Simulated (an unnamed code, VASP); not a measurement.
## Two plane-wave programs on Ga5H18N5

```
Ga N H
1.0
    14.40000    0.00000    0.00000
     0.00000   14.00000    0.00000
     0.00000    0.00000   15.00000
Ga N H
5 5 18
Cartesian
  7.2825 5.7341 5.0110
  7.0957 6.0360 9.9564
  7.0832 8.0705 7.3380
  4.6941 5.7996 7.5521
  9.6509 5.9765 7.4482
  8.2613 6.8930 6.3502
  8.5298 5.0741 8.8836
  8.4460 8.9758 8.6997
  6.0459 6.9472 8.5265
  5.7824 4.8881 6.0946
  8.2341 4.5577 4.5949
  6.5715 6.6949 3.9929
  7.8904 7.1587 10.7618
  6.2488 4.9671 10.7199
  8.7946 7.5033 5.7187
  6.4139 9.2842 6.6258
  8.1228 4.2208 8.4900
  9.2016 4.7285 9.5763
  8.2251 8.6501 9.6532
  8.4481 9.9972 8.6789
  9.3954 8.6236 8.5033
  3.7154 6.7690 6.7984
  4.2294 4.6594 8.5250
  10.4654 7.1014 8.2307
  10.4028 4.8688 6.6417
  5.4216 7.5860 9.0343
  6.0980 3.9782 6.4396
  5.0802 4.6544 5.3852
```

Alike in both runs: functional PBE; k mesh 1 × 1 × 1; occupations gaussian, width 0.05 eV; no spin polarisation.

The unnamed code relaxed the structure, and its values are those at the end. VASP's run is a single point on that final structure, the one shown.

```csv
,VASP,unnamed code
version,VASP 6.6.1,unnamed code
potentials or method,"VASP PAW PBE potentials, release 64 (Ga_d, N, H)","scalar-relativistic, plane waves, PAW"
plane-wave cutoff (eV),520,420
valence electrons in the cell,108,108
```

```csv
,VASP,unnamed code,unnamed code less VASP
gap on the k mesh at the Fermi level (eV),4.93,4.93,0.000
rms of the force components (eV/Å),0.014,0.006,-0.0084
```

The unnamed code's warnings: xc potential rough in thin density.

Cost of the runs:

- unnamed code: 77 s of wall time on 4 threads of an Intel Xeon 6975P-C (Granite Rapids), started by `dft run input.yaml --threads 4 --pin off --max-ram 11264MiB --backend cpu --events-out ev --progress --plain --runs-dir out`.

Each time is that of a single run on a host shared with other jobs, which can slow it. The unnamed code's time covers its whole relaxation, of 22 steps. The unnamed code was a development build.
